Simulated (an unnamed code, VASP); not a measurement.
One calculation of Ta2N, two programs

```
Ta N
1.0
     3.08782    0.00000    0.00000
    -1.54391    2.67413    0.00000
     0.00000    0.00000    4.45573
Ta N
2 1
Direct
  0.66667 0.33333 0.74669
  0.33333 0.66667 0.25331
  0.00000 0.00000 0.00000
```

Alike in both runs: task single point; functional LDA; k mesh 18 × 18 × 10; occupations gaussian, width 0.15 eV; no spin polarisation.

|  | VASP | unnamed code |
| --- | --- | --- |
| version | VASP 6.6.1 | unnamed code |
| potentials or method | VASP PAW LDA potentials, release 64 (Ta_sv_GW, N) | scalar-relativistic, plane waves, PAW |
| plane-wave cutoff (eV) | 700 | 520 |
| valence electrons in the cell | 31 | 31 |

|  | VASP | unnamed code | unnamed code less VASP |
| --- | --- | --- | --- |
| gap on the k mesh at the Fermi level (eV) | none | none | - |
| pressure (GPa) | 21.4 | 20.3 | -1.12 |
| traceless stress, the component that is largest in VASP (GPa) | 15.28 | 15.43 | +0.150 |
| rms of the force components (eV/Å) | 0.096 | 0.120 | +0.0238 |

The unnamed code warns that its potentials were made for another functional, while VASP's fit it. LDA's correlation is that of Perdew and Zunger in VASP and of Perdew and Wang (1992) in the unnamed code. Atom by atom the forces differ by 0.024 eV/Å (rms over components). A gap of «none» marks a metal or a gap that the smearing closes.

Spin-orbit coupling is off throughout.

Time and hardware:

- unnamed code: 13 s of wall time on 2 threads of an Arm Neoverse N1, started by `dft run input.yaml --threads 2 --pin off --max-ram 4096MiB --backend cpu --events-out ev --progress --plain --runs-dir out`.

Each time is that of a single run on a shared host, so it is rough. A run may also have computed things that aren't shown. The unnamed code was a development build. These times show the scale of the cost.
